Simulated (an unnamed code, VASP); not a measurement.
C in VASP and in the unnamed code

Contents of INCAR:

```
PREC     = Accurate       # precision mode
ENCUT    = 600            # plane-wave cutoff, eV
EDIFF    = 1E-6           # SCF threshold, eV
ISMEAR   = 0              # smearing method
SIGMA    = 0.05           # smearing width, eV
LREAL    = F              # projectors in reciprocal space
LASPH    = T              # aspherical terms in the spheres
NELM     = 120            # most SCF steps
ALGO     = Normal         # electronic algorithm
ISIF     = 2              # what is computed and relaxed
LWAVE    = F              # write WAVECAR
LCHARG   = T              # write CHGCAR
LELF     = T              # ELF
LVHAR    = T            
NBANDS   = 11             # bands
GGA_COMPAT= F
```

Contents of KPOINTS:

```
Automatic mesh
0
Gamma
  12 12 12
```

POSCAR

```
C
1.0
    1.2280263465      0.7090013417      3.1796602974
   -1.2280263465      0.7090013417      3.1796602974
    0.0000000000     -1.4180026834      3.1796602974
C
2
Direct
    0.1640000000      0.1640000000      0.1640000000
    0.8360000000      0.8360000000      0.8360000000
```

Input for the unnamed code:

```yaml
crystal:
  lattice:
    - [1.2280263465, 0.7090013417, 3.1796602974]
    - [-1.2280263465, 0.7090013417, 3.1796602974]
    - [0.0, -1.4180026834, 3.1796602974]
  atoms:
    - { symbol: C, position: [0.164, 0.164, 0.164] }
    - { symbol: C, position: [0.836, 0.836, 0.836] }
basis:
  ecutwfc: 420
kpoints:
  mp_grid: { grid: [12, 12, 12] }
hamiltonian:
  xc: lda
scf:
  occupations: { method: gaussian, width: 0.05 }
output:
  forces: true
  stress: true
  eigenvalues: true
```

Change from the starting cell: strain +0.000 along x and y, -0.050 along z, atoms carried along.

Alike in both runs: task single point; functional LDA; k mesh 12 × 12 × 12; occupations gaussian, width 0.05 eV; no spin polarisation.

|  | VASP | unnamed code |
| --- | --- | --- |
| version | VASP 6.6.1 | unnamed code |
| potentials or method | VASP PAW LDA potentials, release 64 (C) | scalar-relativistic, plane waves, PAW |
| plane-wave cutoff (eV) | 600 | 420 |
| valence electrons in the cell | 8 | 8 |

```csv
,VASP,unnamed code,unnamed code less VASP
gap on the k mesh at the Fermi level (eV),1.01,1.01,-0.002
least direct gap on the mesh (eV),1.01,1.01,-0.002
pressure (GPa),-3.4,-3.8,-0.36
"traceless stress, the component that is largest in VASP (GPa)",4.09,4.82,+0.726
rms of the force components (eV/Å),0.474,0.477,+0.0034
```

LDA's correlation is that of Perdew and Zunger in VASP and of Perdew and Wang (1992) in the unnamed code. Atom by atom the forces differ by 0.003 eV/Å (rms over components).

Cost of the runs:

|  | VASP | unnamed code |
| --- | --- | --- |
| wall time | not given | 1.9 s |
| run on | 1 core | 1 thread |
| processor | Intel Xeon (Emerald Rapids) | Intel Xeon at 2.7 GHz |
| launch command | `mpirun -np 1 vasp_std > vasp.out` | `dft run input.yaml --threads 1 --pin off --max-ram 2560MiB --backend cpu --events-out ev --progress --plain --runs-dir out` |

Each run was timed once on a host shared with other jobs, which can slow it. A run may also have computed things that aren't shown. The unnamed code was a development build.
